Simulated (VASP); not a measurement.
A run of VASP 6.6.1 is set up as follows.

The input INCAR:

```
ALGO = Normal
EDIFF = 1E-6
ENCUT = 400
GGA = PS
GGA_COMPAT = False
ISIF = 2
ISMEAR = -1
LASPH = True
LCHARG = False
LREAL = False
LWAVE = False
NBANDS = 20
NELM = 120
NELMDL = -8
PREC = Accurate
SIGMA = 0.02
```

Contents of KPOINTS:

```
k-points
0
Gamma
  10 10 1
```

The input POSCAR:

```
SnS2
1.0
    3.6390000000      0.0000000000      0.0000000000
   -1.8195000000      3.1514664444      0.0000000000
    0.0000000000      0.0000000000     17.9340000000
Sn S
1 2
Direct
    0.0000000000      0.0000000000      0.5000000000
    0.6666666700      0.3333333300      0.4182000700
    0.3333333300      0.6666666700      0.5823575301
```

Potentials or basis: VASP PAW PBE potentials, release 64 (Sn_d, S).

Launch:

```bash
$ cat potpaw_PBE.64/Sn_d/POTCAR potpaw_PBE.64/S/POTCAR > POTCAR
$ mpirun -np 1 vasp_std > vasp.out
```

(1) Estimate the band gap on the k mesh.

(2) Predict the largest force.

Results:

(1) 1.55 eV (least direct gap 1.81 eV).

(2) 0.103 eV/Å.

Caveat: there is no dipole correction, which matters where the two faces differ; the PAW data sets were made with another functional, which shifts forces and pressure a little; spin-orbit coupling is left out, which moves the levels of the heavy elements.

Time and hardware: the PBEsol single point behind this (3 atoms in its input) took 66 s of wall time on one MPI rank of Intel Xeon (Emerald Rapids). The host was shared with other jobs, which can slow a run.
